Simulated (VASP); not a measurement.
A run of VASP 6.6.1 is set up as follows.

The input INCAR:

```
SYSTEM = BaH2
ALGO = Fast ; EDIFF = 1E-6
ENCUT = 520 ; GGA = PE
ISIF = 2 ; ISMEAR = 0
LASPH = .True. ; LCHARG = .False.
LREAL = .False. ; LWAVE = .False.
NBANDS = 36 ; NELM = 100
PREC = Accurate ; SIGMA = 0.02
```

The input KPOINTS:

```
k-points
0
Gamma
  4 6 4
  0 0 0
```

File POSCAR:

```
BaH2
1.0
    6.8217757116      0.0000000000      0.0000000000
    0.0000000000      4.1579146253      0.0000000000
    0.0000000000      0.0000000000      7.8440616225
Ba H
4 8
Direct
    0.7610033403      0.2500000000      0.3877087820
    0.2389966597      0.7500000000      0.6122912180
    0.2610033403      0.2500000000      0.1122912180
    0.7389966597      0.7500000000      0.8877087820
    0.5281310234      0.2500000000      0.6804136340
    0.4718689766      0.7500000000      0.3195863660
    0.0281310234      0.2500000000      0.8195863660
    0.9718689766      0.7500000000      0.1804136340
    0.3550798052      0.7500000000      0.9284520773
    0.6449201948      0.2500000000      0.0715479227
    0.8550798052      0.7500000000      0.5715479227
    0.1449201948      0.2500000000      0.4284520773
```

Potentials or basis: VASP PAW PBE potentials, release 64 (Ba_sv, H).

The run is started by

```console
$ cat potpaw_PBE.64/Ba_sv/POTCAR potpaw_PBE.64/H/POTCAR > POTCAR
$ mpirun -np 1 vasp_std > vasp.out
```

Q: What does it give for the largest force?

A: 0.016 eV/Å.

Q: Predict the pressure.

A: 0.4 GPa.

Forces on the atoms (eV/Å):
```
Ba  -0.014  0.000 -0.007
Ba   0.014  0.000  0.007
Ba  -0.014  0.000  0.007
Ba   0.014  0.000 -0.007
H    0.002  0.000  0.003
H   -0.002  0.000 -0.003
H    0.002  0.000 -0.003
H   -0.002  0.000  0.003
H   -0.001  0.000 -0.001
H    0.001  0.000  0.001
H   -0.001  0.000  0.001
H    0.001  0.000 -0.001
```

Timing: the PBE single point behind this (12 atoms in its input) took 6.8 min on one MPI rank of Intel Xeon Platinum 8259CL (Skylake/Cascade Lake). The host was shared, so the time is rough.
